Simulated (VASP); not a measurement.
A run of VASP 6.6.1 is set up as follows.

The input INCAR:

```
PREC = Accurate ; ENCUT = 520
EDIFF = 1E-6 ; ISMEAR = 0
SIGMA = 0.02 ; LREAL = Auto
LASPH = T ; NELM = 150
ALGO = Normal ; ISIF = 2
LWAVE = F ; LCHARG = F
ISPIN = 2 ; MAGMOM = 2 0 0 0 0 0 0 0 0 0 0 0 0 0 0 0 0 0 0 0 0 0 0 0 0 0 0 0 0 0 0 0
LORBIT = 11 ; LMAXMIX = 4
GGA = PS ; NBANDS = 94
NELECT = 136.0 ; KPAR = 4
```

File KPOINTS:

```
regular mesh
0
Gamma
  3 3 3
```

File POSCAR:

```
VSi31
1.0
    5.4338341026      5.4338341026     -5.4338341026
   -5.4338341026     -5.4338341026     -5.4338341026
   -5.4338341026      5.4338341026      5.4338341026
V Si
1 31
Direct
    0.2495466275      0.4997638349     -0.0001736933
    0.4991933624      0.2473639997      0.0005606836
    0.7497436467      0.0003585368      0.0006294471
    0.7498300875      0.5002408396      0.5005673582
   -0.0029658233      0.5001403174      0.2498363694
    0.2495852527      0.2472410543      0.2499932565
    0.5023422274      0.0022844702      0.2530865363
    0.7517823765      0.7527595815      0.2530909212
   -0.0031064320      0.7497475362      0.0006016057
    0.4994183182      0.5001878056      0.7474597585
    0.7469987995      0.2503229086      0.7507472130
   -0.0000143270      0.2506204325      0.4980944125
    0.2496591595      0.0004575468      0.5007950088
    0.5021791766      0.7527989862      0.5025499144
   -0.0001239636     -0.0026375838      0.7506661067
    0.2495610682      0.7495837049      0.7476108588
    0.2494989264      0.7565727212      0.0003417643
    0.5062928111      0.4999465655      0.0000957900
    0.7498386463      0.2497079482      0.0004797996
    0.7491477982      0.7492179073      0.5000135448
    0.0003877576      0.7507883102      0.2512169221
    0.2495960396      0.4998828838      0.2565409302
    0.5002616348      0.2508285011      0.2511268515
    0.7494319376     -0.0001752447      0.2497746197
   -0.0010043206      0.0002835760      0.0003407598
    0.5002566797      0.7508051376      0.7511870747
    0.7500687386      0.5000983072      0.7499354180
   -0.0008857293      0.5000960070      0.5004198860
    0.2495252881      0.2497031903      0.5006800151
    0.4986248018     -0.0001840739      0.5000235834
   -0.0073762889      0.2430151254      0.7435630031
    0.2497139372      0.0003517117      0.7501122195
```

Potentials or basis: VASP PAW PBE potentials, release 64 (V_sv, Si).

Run with:

```console
$ cat potpaw_PBE.64/V_sv/POTCAR potpaw_PBE.64/Si/POTCAR > POTCAR
$ mpirun -np 4 vasp_std > vasp.out
```

Q: Predict the net moment.

A: 0.00 μB per cell.

Q: What does it give for the largest force?

A: 0.022 eV/Å.

Forces in eV/Å, atoms in the order of the input:
```
V   -0.004 -0.004  0.005
Si  -0.005  0.002 -0.009
Si   0.009 -0.006  0.008
Si   0.011 -0.011  0.003
Si  -0.006  0.005 -0.001
Si  -0.002 -0.003 -0.005
Si   0.000 -0.011  0.003
Si   0.017  0.001  0.004
Si  -0.001  0.002 -0.004
Si  -0.011  0.003  0.006
Si   0.014  0.005 -0.009
Si  -0.005  0.007  0.014
Si   0.021 -0.007  0.005
Si  -0.002 -0.003  0.013
Si  -0.011 -0.010 -0.010
Si  -0.002  0.007 -0.001
Si  -0.003  0.000 -0.002
Si  -0.006  0.000 -0.003
Si  -0.004 -0.003  0.006
Si  -0.003  0.008 -0.003
Si   0.002 -0.002 -0.004
Si  -0.006  0.008 -0.001
Si  -0.001  0.000  0.002
Si  -0.004 -0.002 -0.010
Si   0.005  0.013  0.002
Si   0.004 -0.002  0.000
Si  -0.008 -0.002  0.006
Si   0.003 -0.001 -0.008
Si   0.004 -0.002 -0.011
Si  -0.003  0.008 -0.002
Si  -0.006  0.000 -0.004
Si   0.005  0.003  0.009
```

Caveat: the cell carries a net charge on a neutralising background, which shifts energy and pressure; the moments typed at the start vanished in this run; the PAW data sets were made with another functional, which shifts forces and pressure a little.

Run time: the PBEsol single point behind this (32 atoms in its input) took 17 min on 4 MPI ranks of Intel Xeon Platinum 8488C (Sapphire Rapids). The host was shared, so the time is rough.
